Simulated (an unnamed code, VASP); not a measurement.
KRb2: VASP beside the unnamed code

Contents of INCAR:

```
ALGO = Normal
EDIFF = 1E-7
EDIFFG = -0.04
ENCUT = 600
GGA = PE
IBRION = 2
ISIF = 3
ISMEAR = 0
LASPH = True
LCHARG = False
LREAL = False
LWAVE = False
NELM = 60
NSW = 90
PREC = Accurate
SIGMA = 0.1
```

The input KPOINTS:

```
k-points
0
Gamma
  4 4 4
```

POSCAR

```
KRb2
1.0
    0.0000000000      3.9025634400      3.9025634400
    3.9025634400      0.0000000000      3.9025634400
    3.9025634400      3.9025634400      0.0000000000
K Rb
1 2
Direct
    0.0000000000      0.0000000000      0.0000000000
    0.7500000000      0.7500000000      0.7500000000
    0.2500000000      0.2500000000      0.2500000000
```

Input for the unnamed code:

```yaml
crystal:
  lattice:
    - [0.0, 3.90256344, 3.90256344]
    - [3.90256344, 0.0, 3.90256344]
    - [3.90256344, 3.90256344, 0.0]
  atoms:
    - { symbol: K, position: [0.0, 0.0, 0.0] }
    - { symbol: Rb, position: [0.75, 0.75, 0.75] }
    - { symbol: Rb, position: [0.25, 0.25, 0.25] }
basis:
  ecutwfc: 420
kpoints:
  mp_grid: { grid: [4, 4, 4] }
hamiltonian:
  xc: pbe
scf:
  occupations: { method: gaussian, width: 0.1 }
  lower_state_search: "off"
output:
  forces: true
  stress: true
  eigenvalues: true
relax:
  adjacent_minimum: "off"
  f_tol: 0.04
  max_steps: 70
  cell: { stress_tol: 0.4 }
```

Change from the starting cell: species swapped into the SrCl2 type (Fm-3m, No. 225).

Alike in both runs: task relaxation of cell and atoms; functional PBE; k mesh 4 × 4 × 4; occupations gaussian, width 0.1 eV; no spin polarisation.

```csv
,VASP,unnamed code
version,VASP 6.6.1,unnamed code
potentials or method,"VASP PAW PBE potentials, release 64 (K_sv, Rb_sv)","scalar-relativistic, plane waves, PAW"
plane-wave cutoff (eV),600,420
valence electrons in the cell,27,27
```

```csv
,VASP,unnamed code,unnamed code less VASP
"gap on the k mesh at the Fermi level, each at its own relaxed structure (eV)",none,none,-
relaxed volume (Å³/atom),99.94,99.93,-0.011
relaxed length of the cell vector where the two differ most in proportion (Å),7.513,7.512,-0.0003
```

A gap of «none» marks a metal or a gap that the smearing closes.

Noted on VASP's run: the volume moved by over 15 %.

Run times:

|  | VASP | unnamed code |
| --- | --- | --- |
| wall time | not given | 22 s |
| run on | 1 core | 1 thread |
| processor | virtual AMD Turin | Intel Xeon Platinum 8175M (Skylake/Cascade Lake) |
| launch command | `mpirun -np 1 vasp_std > vasp.out` | `dft run input.yaml --threads 1 --pin off --max-ram 2560MiB --backend cpu --events-out ev --progress --plain --runs-dir out` |

Each time is that of a single run on a host shared with other jobs, which can slow it. The unnamed code's time covers its whole relaxation, of 11 steps. The unnamed code was a development build. These times show the scale of the cost.
